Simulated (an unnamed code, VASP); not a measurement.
## Two plane-wave programs on GaSe

INCAR

```
SYSTEM = GaSe
ALGO = Normal ; EDIFF = 1E-6
ENCUT = 500 ; GGA = PS
GGA_COMPAT = .False. ; ISIF = 2
ISMEAR = 0 ; LASPH = .True.
LCHARG = .False. ; LREAL = .False.
LWAVE = .False. ; NBANDS = 48
NELM = 120 ; PREC = Accurate
SIGMA = 0.02
```

File KPOINTS:

```
k-points
0
Gamma
  12 12 4
  0 0 0
```

File POSCAR:

```
GaSe
1.0
    3.7460572134      0.0000000029      0.0000000000
   -1.8730286092      3.2441807094      0.0000000000
    0.0000000000      0.0000000000     16.3784943506
Ga Se
4 4
Direct
    0.3333333333      0.6666666667      0.1757439417
    0.6666666667      0.3333333333      0.6757439417
    0.6666666667      0.3333333333      0.8242560583
    0.3333333333      0.6666666667      0.3242560583
    0.3333333333      0.6666666667      0.6041515863
    0.6666666667      0.3333333333      0.1041515863
    0.6666666667      0.3333333333      0.3958484137
    0.3333333333      0.6666666667      0.8958484137
```

Input for the unnamed code:

```yaml
crystal:
  lattice:
    - [3.7460572134, 2.9e-09, 0.0]
    - [-1.8730286092, 3.2441807094, 0.0]
    - [0.0, 0.0, 16.3784943506]
  atoms:
    - { symbol: Ga, position: [0.3333333333, 0.6666666667, 0.1757439417] }
    - { symbol: Ga, position: [0.6666666667, 0.3333333333, 0.6757439417] }
    - { symbol: Ga, position: [0.6666666667, 0.3333333333, 0.8242560583] }
    - { symbol: Ga, position: [0.3333333333, 0.6666666667, 0.3242560583] }
    - { symbol: Se, position: [0.3333333333, 0.6666666667, 0.6041515863] }
    - { symbol: Se, position: [0.6666666667, 0.3333333333, 0.1041515863] }
    - { symbol: Se, position: [0.6666666667, 0.3333333333, 0.3958484137] }
    - { symbol: Se, position: [0.3333333333, 0.6666666667, 0.8958484137] }
basis:
  ecutwfc: 420
kpoints:
  mp_grid: { grid: [12, 12, 4] }
hamiltonian:
  xc: pbesol
  pseudopotentials: { kind: paw, paw: { folder: soft_1 } }
scf:
  occupations: { method: gaussian, width: 0.02 }
output:
  forces: true
  stress: true
  eigenvalues: true
```

Alike in both runs: task single point; functional PBEsol; k mesh 12 × 12 × 4; occupations gaussian, width 0.02 eV; no spin polarisation.

|  | VASP | unnamed code |
| --- | --- | --- |
| version | VASP 6.6.1 | unnamed code |
| potentials or method | VASP PAW PBE potentials, release 64 (Ga_d, Se) | scalar-relativistic, plane waves, PAW |
| plane-wave cutoff (eV) | 500 | 420 |
| valence electrons in the cell | 76 | 116 |

|  | VASP | unnamed code | unnamed code less VASP |
| --- | --- | --- | --- |
| gap on the k mesh at the Fermi level (eV) | 1.04 | 1.05 | +0.010 |
| least direct gap on the mesh (eV) | 1.04 | 1.05 | +0.010 |
| pressure (GPa) | 0.1 | 0.0 | -0.09 |
| rms of the force components (eV/Å) | 0.013 | 0.001 | -0.0119 |

VASP's potentials were made for PBE, not for PBEsol, and the unnamed code warns of the same on its side. Atom by atom the forces differ by 0.012 eV/Å (rms over components). VASP's potentials hold 76 valence electrons a cell and the unnamed code's 116, so a difference there can come from the potentials and not from the codes.

Cost of the runs:

- unnamed code: 15 s of wall time on 4 threads of an Intel Xeon Platinum 8488C (Sapphire Rapids), started by `dft run input.yaml --threads 4 --pin off --max-ram 10240MiB --backend cpu --events-out ev --progress --plain --runs-dir out`.

Each run was timed once on a host shared with other jobs, which can slow it. A run may also have computed things that aren't shown. The unnamed code was a development build.
